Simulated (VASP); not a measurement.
Here is a VASP 6.6.1 calculation.

Contents of INCAR:

```
SYSTEM = Pd2Pt2S
PREC = Accurate
ENCUT = 400
EDIFF = 1E-6
ISMEAR = -1
SIGMA = 0.05
LREAL = .FALSE.
LASPH = .TRUE.
NELM = 120
ALGO = Normal
ISIF = 2
LWAVE = .FALSE.
LCHARG = .FALSE.
LDIPOL = .TRUE.
IDIPOL = 3
DIPOL = 0.5 0.5 0.488
GGA = PS
NBANDS = 31
GGA_COMPAT = .FALSE.
NELMDL = -8
```

KPOINTS

```
regular mesh
0
G
  7 7 1
  0 0 0
```

The input POSCAR:

```
Pd2Pt2S
1.0
    2.7668000000      0.0000000000      0.0000000000
   -1.3834000000      2.3961200000      0.0000000000
    0.0000000000      0.0000000000     23.8405550000
Pd Pt S
2 2 1
Direct
    0.0000000000      0.0000000000      0.2894227924
    0.6666673622      0.3333347245      0.4807090271
    0.3333336811      0.6666673622      0.3850659097
    0.0000010434      0.0000020867      0.5763521445
    0.0000010434      0.0000020867      0.7105772076
```

Potentials or basis: VASP PAW PBE potentials, release 64 (Pd, Pt, S).

Command:

```console
$ cat potpaw_PBE.64/Pd/POTCAR potpaw_PBE.64/Pt/POTCAR potpaw_PBE.64/S/POTCAR > POTCAR
$ mpirun -np 1 vasp_std > vasp.out
```

Task: Predict the band gap on the k mesh.

Result: Zero (bands 23 and 24 overlap by 0.82 eV).

Task: What does it give for the largest force?

Result: 0.829 eV/Å.

Forces on the atoms (eV/Å):
```
Pd   0.000  0.000  0.143
Pd   0.000  0.000 -0.097
Pt   0.000  0.000  0.132
Pt   0.000  0.000  0.650
S    0.000  0.000 -0.829
```

Caveat: the k points lie up to 0.37 Å⁻¹ apart, too coarse for converged energies and pressures of a metal; the PAW data sets were made with another functional, which shifts forces and pressure a little; spin-orbit coupling is left out, which moves the levels of the heavy elements.

Run time: the PBEsol single point behind this (5 atoms in its input) took 77 s (wall time) on one MPI rank of Intel Xeon Platinum 8488C (Sapphire Rapids). The host was shared with other jobs, which can slow a run.
